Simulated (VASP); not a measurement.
Wanted: the native input for a VASP 6.6.1 run.

| Property | Result |
| --- | --- |
| Task | single point |
| Functional | PBE |
| Potentials or basis | VASP PAW PBE potentials, release 64 (Hf_pv, O) |
| Cutoff | 520 eV |
| k mesh | 6 × 6 × 4 |
| Occupations | gaussian, width 0.05 eV |
| Spin | no spin polarisation |
| Dipole correction | no |
| Further INCAR settings | ALGO = Normal; EDIFF = 1e-06; NBANDS = 31 |

The structure of HfO2 lies in POSCAR:

```
HfO2
1.0
    3.6043047840      0.0000000000      0.0000000000
    0.0000000000      3.6043047840      0.0000000000
    0.0000000000      0.0000000000      5.2639672632
Hf O
2 4
Direct
    0.5000000000      0.5000000000      0.5000000000
    0.0000000000      0.0000000000      0.0000000000
    0.0000000000      0.5103317741      0.6869135947
    0.5000000000      0.0103317741      0.8004094051
    0.5000000000      0.0103317741      0.3004094051
    0.0000000000      0.5103317741      0.1869135947
```

This cell differs from its parent crystal: all O atoms moved -0.050 Å, as atom 3 towards its neighbour atom 2 (Hf) at 2.420 Å.

The input as run:

INCAR

```
SYSTEM = HfO2
  PREC = Accurate
  ENCUT = 520
  EDIFF = 1E-6
  ISMEAR = 0
  SIGMA = 0.05
  LREAL = .FALSE.
  LASPH = .TRUE.
  NELM = 100
  ALGO = Normal
  ISIF = 2
  LWAVE = .FALSE.
  LCHARG = .TRUE.
  GGA = PE
  LELF = .TRUE.
  LVHAR = .TRUE.
  NBANDS = 31
```

KPOINTS

```
Automatic mesh
0
G
  6 6 4
  0 0 0
```

Potentials or basis: VASP PAW PBE potentials, release 64 (Hf_pv, O).

The run is started by

```sh
$ cat potpaw_PBE.64/Hf_pv/POTCAR potpaw_PBE.64/O/POTCAR > POTCAR
$ mpirun -np 1 vasp_std > vasp.out
```

It gave:

* Pressure: -2.8 GPa
* Largest force: 0.505 eV/Å
* Band gap on the k mesh: 4.65 eV (least direct gap 4.72 eV)

Caveat: the cell differs from its parent crystal (all O atoms moved -0.050 Å, as atom 3 towards its neighbour atom 2 (Hf) at 2.420 Å); spin-orbit coupling is left out, which moves the levels of the heavy elements.

Run time: 2 min on 1 thread of Intel(R) Xeon(R) Platinum 8259CL CPU @ 2.50GHz (Skylake/Cascade Lake) (shared host), peak memory 0.24 GiB.
